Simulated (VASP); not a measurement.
# GaAs (R3m) in VASP: relaxation of the atoms with HSE06

Aim: the relaxation of the atoms of GaAs with HSE06.

Program: VASP 6.6.1. These are calculated values, not measurements. Logs are shortened: lines on timing, memory, paths and dates and some standing lists are left out, and cuts for length are marked.

## Step 1: The cell of the first run

The structure is trigonal, space group R3m (No. 160). The conventional cell has a = 3.997 Å, b = 3.997 Å, c = 9.791 Å, α = 90.00°, β = 90.00°, γ = 120.00°. Within 3.2 Å of Ga (site symmetry 3m) lie 4 As at 2.43 to 2.50 Å. Within 3.2 Å of As (site symmetry 3m) lie 4 Ga at 2.43 to 2.50 Å.

## Step 2: Relaxation of the atoms, HSE06

File POSCAR:

```
GaAs
1.0
    0.0000000000      2.8265000000      2.8265000000
    2.8265000000      0.0000000000      2.8265000000
    2.8265000000      2.8265000000      0.0000000000
Ga As
1 1
Direct
    0.0000000000      0.0000000000      0.0000000000
    0.2553069200      0.2553069200      0.2553069200
```

File INCAR.step1:

```
  PREC = Accurate
  ENCUT = 450
  EDIFF = 1E-5
  ISMEAR = 0
  SIGMA = 0.01
  LREAL = False
  LASPH = True
  NELM = 120
  ALGO = Normal
  LWAVE = True
  LCHARG = False
  GGA = PE
  NBANDS = 16
  GGA_COMPAT = False
  IBRION = 2
  EDIFFG = -0.01
  NELMIN = 4
  NSW = 100
```

File INCAR.step2:

```
  PREC = Accurate
  ENCUT = 450
  EDIFF = 1E-7
  ISMEAR = 0
  SIGMA = 0.01
  LREAL = False
  LASPH = True
  NELM = 120
  ALGO = Normal
  ISIF = 2
  LWAVE = False
  LCHARG = False
  GGA = PE
  LHFCALC = True
  HFSCREEN = 0.2079
  PRECFOCK = Normal
  IBRION = 2
  NSW = 80
  EDIFFG = -0.01
  ISTART = 1
  GGA_COMPAT = False
  NELMIN = 4
```

File KPOINTS:

```
regular mesh
0
Gamma
  2 2 2
```

Potentials or basis: VASP PAW PBE potentials, release 64 (Ga_d, As).

Launch:

```bash
$ cat potpaw_PBE.64/Ga_d/POTCAR potpaw_PBE.64/As/POTCAR > POTCAR
$ cp INCAR.step1 INCAR
$ mpirun -np 1 vasp_std > vasp.out
$ cp INCAR.step2 INCAR
$ mpirun -np 1 vasp_std > vasp.out
```

OUTCAR:

```text
PREC = Accurate
   ENCUT = 450
   EDIFF = 1E-7
   ISMEAR = 0
   LREAL = False
   LASPH = True
   NELM = 120
   ISIF = 2
   GGA = PE
   LHFCALC = True
   HFSCREEN = 0.2079
   PRECFOCK = Normal
   IBRION = 2
   NSW = 80
   EDIFFG = -0.01
   ISTART = 1
   NELMIN = 4

 ion  position               nearest neighbor table
   1  0.000  0.000  0.000-   2 2.43   2 2.43   2 2.43   2 2.50
   2  0.255  0.255  0.255-   1 2.43   1 2.43   1 2.43   1 2.50

  LATTYP: Found a face centered cubic cell.
 ALAT       =     5.6530000000

  Lattice vectors:

 A1 = (   0.0000000000,   2.8265000000,   2.8265000000)
 A2 = (   2.8265000000,   0.0000000000,   2.8265000000)
 A3 = (   2.8265000000,   2.8265000000,   0.0000000000)

Analysis of symmetry for initial positions (statically):
=====================================================================
 Subroutine PRICEL returns:
 Original cell was already a primitive cell.

 Routine SETGRP: Setting up the symmetry group for a
 face centered cubic supercell.

 Subroutine GETGRP returns: Found  6 space group operations
 (whereof  6 operations were pure point group operations)
 out of a pool of 48 trial point group operations.

The static configuration has the point symmetry C_3v.

Analysis of symmetry for dynamics (positions and initial velocities):
=====================================================================
 Subroutine PRICEL returns:
 Original cell was already a primitive cell.

 Routine SETGRP: Setting up the symmetry group for a
 face centered cubic supercell.

 Subroutine GETGRP returns: Found  6 space group operations
 (whereof  6 operations were pure point group operations)
 out of a pool of 48 trial point group operations.

The dynamic configuration has the point symmetry C_3v.

 Subroutine INISYM returns: Found  6 space group operations
 (whereof  6 operations are pure point group operations),
 and found     1 'primitive' translations

----------------------------------------------------------------------------------------

                                     Primitive cell

  volume of cell :      45.1624

  direct lattice vectors                    reciprocal lattice vectors
     0.000000000  2.826500000  2.826500000    -0.176897223  0.176897223  0.176897223
     2.826500000  0.000000000  2.826500000     0.176897223 -0.176897223  0.176897223
     2.826500000  2.826500000  0.000000000     0.176897223  0.176897223 -0.176897223

  length of vectors
     3.997274634  3.997274634  3.997274634     0.306394977  0.306394977  0.306394977

  position of ions in fractional coordinates (direct lattice)
     0.000000000  0.000000000  0.000000000
     0.255306920  0.255306920  0.255306920

  ion indices of the primitive-cell ions
   primitive index   ion index
                 1           1
                 2           2

----------------------------------------------------------------------------------------

 KPOINTS: regular mesh

Automatic generation of k-mesh.
 Grid dimensions read from file:
 generate k-points for:    2    2    2

 Generating k-lattice:

  Cartesian coordinates                     Fractional coordinates (reciprocal lattice)
    -0.088448611  0.088448611  0.088448611     0.500000000  0.000000000  0.000000000
     0.088448611 -0.088448611  0.088448611     0.000000000  0.500000000  0.000000000
     0.088448611  0.088448611 -0.088448611     0.000000000  0.000000000  0.500000000

  Length of vectors
     0.153197489  0.153197489  0.153197489

  Shift w.r.t. Gamma in fractional coordinates (k-lattice)
     0.000000000  0.000000000  0.000000000

 Subroutine IBZKPT returns following result:
 ===========================================

 Found      4 irreducible k-points:

 Following reciprocal coordinates:
            Coordinates               Weight
  0.000000  0.000000  0.000000      1.000000
  0.500000  0.000000  0.000000      3.000000
  0.500000  0.500000  0.500000      1.000000
  0.500000  0.500000  0.000000      3.000000
   k-points           NKPTS =      4   k-points in BZ     NKDIM =      8   number of bands    NBANDS=     13
   number of dos      NEDOS =    301   number of ions     NIONS =      2
   total plane-waves  NPLWV =  21952
   dimension x,y,z NGX =    28 NGY =   28 NGZ =   28
   dimension x,y,z NGXF=    56 NGYF=   56 NGZF=   56
   ions per type =               1   1
   NGX,Y,Z   is equivalent  to a cutoff of  11.65, 11.65, 11.65 a.u.
   NGXF,Y,Z  is equivalent  to a cutoff of  23.29, 23.29, 23.29 a.u.
 SYSTEM =  unknown system
   PREC   = accura    normal or accurate (medium, high low for compatibility)
   ISTART =      1    job   : 0-new  1-cont  2-samecut
   ICHARG =      0    charge: 1-file 2-atom 10-const
   ISPIN  =      1    spin polarized calculation?
   LNONCOLLINEAR =      F non collinear calculations
   LSORBIT =      F    spin-orbit coupling
   LASPH  =      T    aspherical Exc in radial PAW
   ENCUT  =  450.0 eV  33.07 Ry    5.75 a.u.   6.91  6.91  6.91*2*pi/ulx,y,z
   NELM   =    120;   NELMIN=  4; NELMDL=  0     # of ELM steps
   EDIFF  = 0.1E-06   stopping-criterion for ELM
   LREAL  =      F    real-space projection
   EDIFFG = -.1E-01   stopping-criterion for IOM
   NSW    =     80    number of steps for IOM
   IBRION =      2    ionic relax: 0-MD 1-quasi-New 2-CG
   NFREE  =      1    steps in history (QN), initial steepest desc. (CG)
   ISIF   =      2    stress and relaxation
   ISYM   =      3    0-nonsym 1-usesym 2-fastsym
   POTIM  = 0.5000    time-step for ionic-motion
   TEBEG  =    0.0;   TEEND  =   0.0 temperature during run
   PSTRESS=    0.0 pullay stress
   NELECT =      18.0000    total number of electrons
   NUPDOWN=      -1.0000    fix difference up-down
   EMIN   =  10.00;   EMAX   =-10.00  energy-range for DOS
   EFERMI =   0.00;   METHOD = LEGACY
   ISMEAR =     0;   SIGMA  =   0.01  broadening in eV -4-tet -1-fermi 0-gaus
   EFERMI_NEDOS =   21; number of points for ismear=-14 and -15
   IALGO  =     38    algorithm
   IMIX   =      1    mixing-type and parameters
     AMIX     =   0.40;   BMIX     =  1.00
     AMIX_MAG =   1.60;   BMIX_MAG =  1.00
  volume/ion in A,a.u.               =      22.58       152.39
  Fermi-wavevector in a.u.,A,eV,Ry     =   1.204777  2.276698 19.748689  1.451488
  Thomas-Fermi vector in A             =   2.340492
   LORBIT       =      0    0 simple, 1 ext, 2 COOP (PROOUT), +10 PAW based schemes
   GGA     = PE    functional components
   LHFCALC =     T    Hartree Fock is set to
   PRECFOCK=normal    Normal, Fast or Accurate (Low or Medium for compatibility)
   ENCUT4O =  -1.0   cutoff for four orbital integrals eV
   NKREDX  =     1    reduce k-point grid by
   NKREDY  =     1    reduce k-point grid by
   NKREDZ  =     1    reduce k-point grid by
   AEXX    =    0.2500 exact exchange contribution
   HFSCREEN=    0.2079 screening length (either q_TF or 0.3 A-1)
   HFSCREENC=   0.2079 screening length for correlation (either q_TF or 0.3 A-1)
   ENCUTFOCK=  -1.0 apply spherical cutoff to Coloumb kernel
   IVDW    =     0    specifies the selected vdW correction
   LEPSILON=     F    determine dielectric tensor
   LRPA    =     F    only Hartree local field effects (RPA)
 conjugate gradient relaxation of ions
 non-spin polarized calculation
 Gauss-broadening in eV      SIGMA  =   0.01
  energy-cutoff  :      450.00
  volume of cell :       45.16
 maximum number of plane-waves:       982
 NGX is ok and might be reduce to    28
  NGX = 24; NGY = 24; NGZ = 24

--------------------------------------- Ionic step        1  -------------------------------------------

 number of electron      17.9999986 magnetization

 Free energy of the ion-electron system (eV)
  ---------------------------------------------------
  ext. energy  EPLUGINS =         0.00000000
  ---------------------------------------------------
  free energy    TOTEN  =        -7.67170666 eV

  energy without entropy =       -7.67170666  energy(sigma->0) =       -7.67170666

------------------------ aborting loop because EDIFF is reached ----------------------------------------

  FORCE on cell =-STRESS in cart. coord.  units (eV):
  Direction    XX          YY          ZZ          XY          YZ          ZX
  --------------------------------------------------------------------------------------
  -------------------------------------------------------------------------------------
  Total        1.8367567      1.8367567      1.8367567     -0.1949245     -0.1949245     -0.1949245
  in kB       65.1606267     65.1606267     65.1606267     -6.9151256     -6.9151256     -6.9151256
  external PRESSURE =      65.1606267 kB  Pullay stress =       0.0000000 kB

 VOLUME and BASIS-vectors are now :
 -----------------------------------------------------------------------------
  energy-cutoff  :      450.00
  volume of cell :       45.16
      direct lattice vectors                 reciprocal lattice vectors
     0.000000000  2.826500000  2.826500000    -0.176897223  0.176897223  0.176897223
     2.826500000  0.000000000  2.826500000     0.176897223 -0.176897223  0.176897223
     2.826500000  2.826500000  0.000000000     0.176897223  0.176897223 -0.176897223
[... 37 lines left out ...]
 POSITION                                       TOTAL-FORCE (eV/Angst)
 -----------------------------------------------------------------------------------
      0.01413      0.01413      0.01413         0.018663      0.018663      0.018663
      1.42912      1.42912      1.42912        -0.018663     -0.018663     -0.018663
 -----------------------------------------------------------------------------------
    total drift:                               -0.000022     -0.000063     -0.000023

  FREE ENERGIE OF THE ION-ELECTRON SYSTEM (eV)
  ---------------------------------------------------
  free  energy   TOTEN  =        -7.6853097847 eV

  energy  without entropy=       -7.6853097847  energy(sigma->0) =       -7.68530978

--------------------------------------- Ionic step        3  -------------------------------------------

 number of electron      17.9999996 magnetization

 Free energy of the ion-electron system (eV)
  ---------------------------------------------------
  ext. energy  EPLUGINS =         0.00000000
  ---------------------------------------------------
  free energy    TOTEN  =        -7.68535889 eV

  energy without entropy =       -7.68535889  energy(sigma->0) =       -7.68535889

 E-fermi :   3.7429     XC(G=0):  -7.7935

 val. band max:        3.6045796351   @ k =   0.0000   0.0000   0.0000
 cond. band min:       5.4457653772   @ k =   0.0000   0.0000   0.0000
 fundamental gap:      1.8411857421
 Fermi energy:         3.7428865657

 k-point     1 :       0.0000    0.0000    0.0000
  band No.  band energies     occupation
      1     -13.8955      2.00000
      2     -13.8954      2.00000
      3     -13.8954      2.00000
      4     -13.8149      2.00000
      5     -13.8149      2.00000
      6     -10.0970      2.00000
      7       3.6046      2.00000
      8       3.6046      2.00000
      9       3.6046      2.00000
     10       5.4458      0.00000
     11       8.2585      0.00000
     12       8.2585      0.00000
     13       8.2586      0.00000

 k-point     2 :       0.5000    0.0000    0.0000
  band No.  band energies     occupation
      1     -13.9396      2.00000
      2     -13.8773      2.00000
      3     -13.8773      2.00000
      4     -13.8118      2.00000
      5     -13.8118      2.00000
      6      -8.1597      2.00000
      7      -3.4329      2.00000
      8       2.3871      2.00000
      9       2.3871      2.00000
     10       5.6806      0.00000
     11       9.1786      0.00000
[... 54 lines left out ...]
 POSITION                                       TOTAL-FORCE (eV/Angst)
 -----------------------------------------------------------------------------------
      0.01500      0.01500      0.01500         0.000082      0.000082      0.000082
      1.42825      1.42825      1.42825        -0.000082     -0.000082     -0.000082
 -----------------------------------------------------------------------------------
    total drift:                               -0.000289     -0.000254     -0.000263

  FREE ENERGIE OF THE ION-ELECTRON SYSTEM (eV)
  ---------------------------------------------------
  free  energy   TOTEN  =        -7.6853588861 eV

  energy  without entropy=       -7.6853588861  energy(sigma->0) =       -7.68535889

 reached required accuracy - stopping structural energy minimisation
```

Run time: 4.7 min. Hardware: 1 thread of Intel Xeon 8481C, shared host; peak memory 0.27 GiB.

What came out:

```yaml
Free_energy: -7.6854 eV
Energy_gained_by_relaxing: 6.8 meV/atom
Ionic_steps: 3
Pressure_after_relaxing: 6.4 GPa
Band_gap_on_the_k_mesh: 1.84 eV
```

Step by step:
| step | energy change (eV) | largest force (eV/Å) | pressure (GPa) |
| --- | --- | --- | --- |
| 1 | 0.0000 | 0.5074 | 6.52 |
| 2 | -0.0136 | 0.0323 | 6.43 |
| 3 | -0.0137 | 0.0001 | 6.43 |

Final structure:
```xyz
2
Lattice="0.0000 2.8265 2.8265 2.8265 0.0000 2.8265 2.8265 2.8265 0.0000" Properties=species:S:1:pos:R:3 pbc="T T T"
Ga    0.0150    0.0150    0.0150
As    1.4283    1.4283    1.4283
```

Levels at points of the mesh, in eV from the valence-band top:
```
           k point  band 7  band 8  band 9  band 10  band 11  band 12
(0.00, 0.00, 0.00)    0.00    0.00    0.00     1.84     4.65     4.65
(0.50, 0.00, 0.00)   -7.04   -1.22   -1.22     2.08     5.57     5.57
(0.50, 0.50, 0.50)   -7.04   -1.22   -1.22     2.08     5.57     5.57
(0.50, 0.50, 0.00)   -7.27   -2.85   -2.85     2.30     2.60    11.62
```

Caveat: the k points lie up to 0.96 Å⁻¹ apart, too coarse for converged energies, forces and pressures; the PAW data sets were made with another functional, which shifts forces and pressure a little. A k mesh can miss the band edges.
